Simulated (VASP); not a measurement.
The system is HfC.

```
Hf C
1.0
     0.00000    2.32500    2.32500
     2.32500    0.00000    2.32500
     2.32500    2.32500    0.00000
Hf C
1 1
Direct
  0.50000 0.50000 0.50000
  0.00000 0.00000 0.00000
```

| Property | Result |
| --- | --- |
| Program | VASP 6.6.1 |
| Task | relaxation of cell and atoms |
| Functional | PBE |
| Dispersion | D3(BJ) |
| Potentials or basis | VASP PAW PBE potentials, release 64 (Hf_pv, C) |
| Cutoff | 600 eV |
| k mesh | 16 × 16 × 16 |
| Occupations | gaussian, width 0.1 eV |
| Spin | no spin polarisation |

At the start: pressure -5.3 GPa; volume 12.57 Å³/atom.

**Question.** Where does the relaxation end?

**Answer.** Over 3 steps the energy falls by 4.7 meV/atom and the volume is 12.29 Å³/atom (-2.2 %); space group Fm-3m (No. 225, to 0.1 Å) before and after.

The path:
```
step  energy change (eV)  largest force (eV/Å)  pressure (GPa)  volume (Å³)
   1              0.0000                0.0000           -5.30        25.14
   2              0.0197                0.0000           10.38        23.65
   3             -0.0093                0.0000           -0.05        24.59
```

Final structure:
```
CELL_PARAMETERS angstrom
0.00000 2.30798 2.30798
2.30798 0.00000 2.30798
2.30798 2.30798 0.00000
ATOMIC_POSITIONS crystal
Hf 0.50000 0.50000 0.50000
C 0.00000 0.00000 0.00000
```

Timing: the PBE+D3(BJ) cell relaxation behind this (2 atoms in its input) needed 3.8 min on one MPI rank of AMD EPYC (Zen 3). Command: `mpirun -np 1 vasp_std > vasp.out`. The host was shared with other jobs, which can slow a run.
